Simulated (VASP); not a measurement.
# LiSi16 (a cell with a defect) in VASP: relaxation of the atoms with PBEsol

Aim: the relaxation of the atoms of LiSi16 (a cell with a defect) with PBEsol.

Program: VASP 6.6.1. These are calculated values, not measurements. Logs are shortened: lines on timing, memory, paths and dates and some standing lists are left out, and cuts for length are marked.

## Step 1: The cell of the first run

The cell holds a defect, 17 atoms: a = 7.675 Å, b = 7.675 Å, c = 7.675 Å, α = 60.00°, β = 60.00°, γ = 60.00°.

## Step 2: Relaxation of the atoms, PBEsol

INCAR reads:

```
PREC = Accurate
ENCUT = 520
EDIFF = 1E-6
ISMEAR = 0
SIGMA = 0.05
LREAL = Auto
LASPH = T
NELM = 100
ALGO = Normal
ISIF = 2
LWAVE = F
LCHARG = F
GGA = PS
IBRION = 2
NSW = 80
EDIFFG = -0.03
NELECT = 66.0
```

KPOINTS reads:

```
Automatic mesh
0
Gamma
  2 2 2
```

POSCAR reads:

```
LiSi16
1.0
    0.0000000000      5.4271200000      5.4271200000
    5.4271200000      0.0000000000      5.4271200000
    5.4271200000      5.4271200000      0.0000000000
Si Li
16 1
Direct
    0.3750000000      0.3750000000      0.3750000000
    0.2500000000      0.2500000000      0.2500000000
    0.3750000000      0.3750000000      0.8750000000
    0.2500000000      0.2500000000      0.7500000000
    0.3750000000      0.8750000000      0.3750000000
    0.2500000000      0.7500000000      0.2500000000
    0.3750000000      0.8750000000      0.8750000000
    0.2500000000      0.7500000000      0.7500000000
    0.8750000000      0.3750000000      0.3750000000
    0.7500000000      0.2500000000      0.2500000000
    0.8750000000      0.3750000000      0.8750000000
    0.7500000000      0.2500000000      0.7500000000
    0.8750000000      0.8750000000      0.3750000000
    0.7500000000      0.7500000000      0.2500000000
    0.8750000000      0.8750000000      0.8750000000
    0.7500000000      0.7500000000      0.7500000000
    0.1223607700      0.6257433500      0.1368558300
```

Potentials or basis: VASP PAW PBE potentials, release 64 (Si, Li_sv).

The run is started by

```
> cat potpaw_PBE.64/Si/POTCAR potpaw_PBE.64/Li_sv/POTCAR > POTCAR
> mpirun -np 1 vasp_std > vasp.out
```

OUTCAR:

```text
PREC = Accurate
   ENCUT = 520
   EDIFF = 1E-6
   ISMEAR = 0
   LREAL = Auto
   LASPH = T
   NELM = 100
   ISIF = 2
   GGA = PS
   IBRION = 2
   NSW = 80
   EDIFFG = -0.03
   NELECT = 66.0

 ion  position               nearest neighbor table
   1  0.375  0.375  0.375-   2 2.35   4 2.35   6 2.35  10 2.35  17 2.66
   2  0.250  0.250  0.250-   1 2.35   3 2.35   5 2.35   9 2.35  17 2.36
   3  0.375  0.375  0.875-   2 2.35   4 2.35   8 2.35  12 2.35  17 2.78
   4  0.250  0.250  0.750-   1 2.35   3 2.35   7 2.35  11 2.35
   5  0.375  0.875  0.375-   2 2.35   6 2.35   8 2.35  14 2.35
   6  0.250  0.750  0.250-  17 2.29   5 2.35   7 2.35  13 2.35   1 2.35
   7  0.375  0.875  0.875-   4 2.35   6 2.35   8 2.35  16 2.35  17 2.73
   8  0.250  0.750  0.750-   3 2.35   5 2.35   7 2.35  15 2.35  17 2.42
   9  0.875  0.375  0.375-   2 2.35  10 2.35  12 2.35  14 2.35  17 2.70
  10  0.750  0.250  0.250-   1 2.35   9 2.35  11 2.35  13 2.35
  11  0.875  0.375  0.875-   4 2.35  10 2.35  12 2.35  16 2.35
  12  0.750  0.250  0.750-   3 2.35   9 2.35  11 2.35  15 2.35
  13  0.875  0.875  0.375-   6 2.35  10 2.35  14 2.35  16 2.35  17 2.65
  14  0.750  0.750  0.250-  17 2.33   9 2.35  13 2.35  15 2.35   5 2.35
  15  0.875  0.875  0.875-   8 2.35  12 2.35  14 2.35  16 2.35  17 2.76
  16  0.750  0.750  0.750-   7 2.35  11 2.35  13 2.35  15 2.35
  17  0.122  0.626  0.137-   6 2.29  14 2.33   2 2.36   8 2.42  13 2.65   1 2.66   9 2.70   7 2.73
                            15 2.76   3 2.78

  LATTYP: Found a face centered cubic cell.
 ALAT       =    10.8542400000

  Lattice vectors:

 A1 = (   0.0000000000,   5.4271200000,   5.4271200000)
 A2 = (   5.4271200000,   0.0000000000,   5.4271200000)
 A3 = (   5.4271200000,   5.4271200000,   0.0000000000)

Analysis of symmetry for initial positions (statically):
=====================================================================
 Subroutine PRICEL returns:
 Original cell was already a primitive cell.

 Routine SETGRP: Setting up the symmetry group for a
 face centered cubic supercell.

 Subroutine GETGRP returns: Found  1 space group operations
 (whereof  1 operations were pure point group operations)
 out of a pool of 48 trial point group operations.

The static configuration has the point symmetry C_1 .

Analysis of symmetry for dynamics (positions and initial velocities):
=====================================================================
 Subroutine PRICEL returns:
 Original cell was already a primitive cell.

 Routine SETGRP: Setting up the symmetry group for a
 face centered cubic supercell.

 Subroutine GETGRP returns: Found  1 space group operations
 (whereof  1 operations were pure point group operations)
 out of a pool of 48 trial point group operations.

The dynamic configuration has the point symmetry C_1 .
[... 105 lines left out ...]
   ICHARG =      2    charge: 1-file 2-atom 10-const
   ISPIN  =      1    spin polarized calculation?
   LNONCOLLINEAR =      F non collinear calculations
   LSORBIT =      F    spin-orbit coupling
   LASPH  =      T    aspherical Exc in radial PAW
   ENCUT  =  520.0 eV  38.22 Ry    6.18 a.u.  14.27 14.27 14.27*2*pi/ulx,y,z
   NELM   =    100;   NELMIN=  2; NELMDL= -5     # of ELM steps
   EDIFF  = 0.1E-05   stopping-criterion for ELM
   LREAL  =      T    real-space projection
   EDIFFG = -.3E-01   stopping-criterion for IOM
   NSW    =     80    number of steps for IOM
   IBRION =      2    ionic relax: 0-MD 1-quasi-New 2-CG
   NFREE  =      1    steps in history (QN), initial steepest desc. (CG)
   ISIF   =      2    stress and relaxation
   ISYM   =      2    0-nonsym 1-usesym 2-fastsym
   POTIM  = 0.5000    time-step for ionic-motion
   TEBEG  =    0.0;   TEEND  =   0.0 temperature during run
   PSTRESS=    0.0 pullay stress
   NELECT =      66.0000    total number of electrons
   NUPDOWN=      -1.0000    fix difference up-down
   EMIN   =  10.00;   EMAX   =-10.00  energy-range for DOS
   EFERMI =   0.00;   METHOD = LEGACY
   ISMEAR =     0;   SIGMA  =   0.05  broadening in eV -4-tet -1-fermi 0-gaus
   EFERMI_NEDOS =   21; number of points for ismear=-14 and -15
   IALGO  =     38    algorithm
   IMIX   =      4    mixing-type and parameters
     AMIX     =   0.40;   BMIX     =  1.00
     AMIX_MAG =   1.60;   BMIX_MAG =  1.00
  volume/ion in A,a.u.               =      18.81       126.91
  Fermi-wavevector in a.u.,A,eV,Ry     =   0.967557  1.828418 12.737329  0.936167
  Thomas-Fermi vector in A             =   2.097453
   LORBIT       =      0    0 simple, 1 ext, 2 COOP (PROOUT), +10 PAW based schemes
   GGA     = PS    functional components
   LHFCALC =     F    Hartree Fock is set to
   AEXX    =    0.0000 exact exchange contribution
   IVDW    =     0    specifies the selected vdW correction
   LEPSILON=     F    determine dielectric tensor
   LRPA    =     F    only Hartree local field effects (RPA)
 conjugate gradient relaxation of ions
 non-spin polarized calculation
 Gauss-broadening in eV      SIGMA  =   0.05
  energy-cutoff  :      520.00
  volume of cell :      319.70
 maximum number of plane-waves:      8646
 NGX is ok and might be reduce to    60

--------------------------------------- Ionic step        1  -------------------------------------------

 number of electron      66.0000003 magnetization

 Free energy of the ion-electron system (eV)
  ---------------------------------------------------
  ext. energy  EPLUGINS =         0.00000000
  ---------------------------------------------------
  free energy    TOTEN  =       -98.64063351 eV

  energy without entropy =      -98.64063351  energy(sigma->0) =      -98.64063351

------------------------ aborting loop because EDIFF is reached ----------------------------------------

  FORCE on cell =-STRESS in cart. coord.  units (eV):
  Direction    XX          YY          ZZ          XY          YZ          ZX
  --------------------------------------------------------------------------------------
  -------------------------------------------------------------------------------------
  Total       -4.0580790     -4.0666079     -4.0767310     -0.0326639      0.4058139      0.2952285
  in kB      -20.3372771    -20.3800202    -20.4307527     -0.1636971      2.0337579      1.4795534
  external PRESSURE =     -20.3826833 kB  Pullay stress =       0.0000000 kB
[... 344 lines left out ...]
--------------------------------------- Ionic step        8  -------------------------------------------

 number of electron      66.0000000 magnetization

 Free energy of the ion-electron system (eV)
  ---------------------------------------------------
  ext. energy  EPLUGINS =         0.00000000
  ---------------------------------------------------
  free energy    TOTEN  =       -98.76632148 eV

  energy without entropy =      -98.76632148  energy(sigma->0) =      -98.76632148

 E-fermi :   6.2803     XC(G=0):  -9.5916

 val. band max:        6.0238599092   @ k =   0.0000   0.0000   0.0000
 cond. band min:       6.5346553107   @ k =   0.0000   0.0000   0.0000
 fundamental gap:      0.5107954015
 Fermi energy:         6.2803081368

 k-point     1 :       0.0000    0.0000    0.0000
  band No.  band energies     occupation
      1     -39.7335      2.00000
      2      -5.9853      2.00000
      3      -3.7128      2.00000
      4      -3.6516      2.00000
      5      -3.6515      2.00000
      6      -3.6514      2.00000
[... 393 lines left out ...]
  FREE ENERGIE OF THE ION-ELECTRON SYSTEM (eV)
  ---------------------------------------------------
  free  energy   TOTEN  =       -98.7663214845 eV

  energy  without entropy=      -98.7663214845  energy(sigma->0) =      -98.76632148

 reached required accuracy - stopping structural energy minimisation
```

Run time: 24 min. Hardware: 1 thread of Oxide Virtual Turin-like, shared host; peak memory 0.51 GiB.

Results:

```
Free energy                  : -98.7663 eV
Energy gained by relaxing    : 7.4 meV/atom
Ionic steps                  : 8
Largest force after relaxing : 0.026 eV/Å
```

Forces on the atoms (eV/Å):
```
Si   0.000 -0.007  0.001
Si   0.004  0.009 -0.005
Si   0.011  0.003 -0.004
Si   0.000  0.005  0.004
Si  -0.003 -0.001 -0.001
Si  -0.004 -0.007 -0.014
Si   0.004  0.004 -0.008
Si  -0.012 -0.013  0.016
Si   0.000 -0.002  0.009
Si   0.008  0.006 -0.004
Si   0.001  0.000 -0.001
Si   0.001  0.000 -0.002
Si  -0.007  0.001  0.002
Si   0.006  0.007  0.000
Si   0.003  0.010 -0.004
Si   0.007 -0.001  0.004
Li  -0.019 -0.014  0.009
```

The path:
```csv
step,energy change (eV),largest force (eV/Å),pressure (GPa)
1,0.0000,1.1587,-2.04
2,-0.1175,0.2086,-2.11
3,-0.1176,0.2025,-2.11
4,-0.1218,0.1698,-2.11
5,-0.1223,0.1568,-2.11
6,-0.1244,0.0859,-2.11
7,-0.1247,0.0694,-2.11
8,-0.1257,0.0256,-2.11
```

Final structure:
```cif
data_structure
_symmetry_space_group_name_H-M 'P 1'
_symmetry_Int_Tables_number 1
_cell_length_a 7.6751
_cell_length_b 7.6751
_cell_length_c 7.6751
_cell_angle_alpha 60.000
_cell_angle_beta 60.000
_cell_angle_gamma 60.000
_cell_volume 319.70
loop_
_atom_site_label
_atom_site_type_symbol
_atom_site_fract_x
_atom_site_fract_y
_atom_site_fract_z
_atom_site_occupancy
Si1 Si 0.37709 0.37337 0.37714 1
Si2 Si 0.25222 0.24321 0.25264 1
Si3 Si 0.37689 0.37269 0.87356 1
Si4 Si 0.24757 0.25078 0.75092 1
Si5 Si 0.37453 0.87516 0.37716 1
Si6 Si 0.25272 0.75288 0.25324 1
Si7 Si 0.37695 0.87696 0.87396 1
Si8 Si 0.25162 0.75172 0.74532 1
Si9 Si 0.87283 0.37313 0.37706 1
Si10 Si 0.75091 0.25095 0.24732 1
Si11 Si 0.87505 0.37500 0.87483 1
Si12 Si 0.75073 0.25075 0.75085 1
Si13 Si 0.87315 0.87716 0.37721 1
Si14 Si 0.74257 0.75252 0.25284 1
Si15 Si 0.87252 0.87692 0.87369 1
Si16 Si 0.75077 0.74751 0.75098 1
Li1 Li 0.12421 0.62501 0.12813 1
```

Caveat: the k points lie up to 0.50 Å⁻¹ apart; the cell carries a net charge on a neutralising background, which shifts energy and pressure; the cell is charged against a uniform background, so pressure and absolute levels hang on convention; the cutoff is under 1.25 times the usual one of these potentials, so pressure, stress and relaxed cells hold a basis-set (Pulay) error; the PAW data sets were made with another functional, which shifts forces and pressure a little.
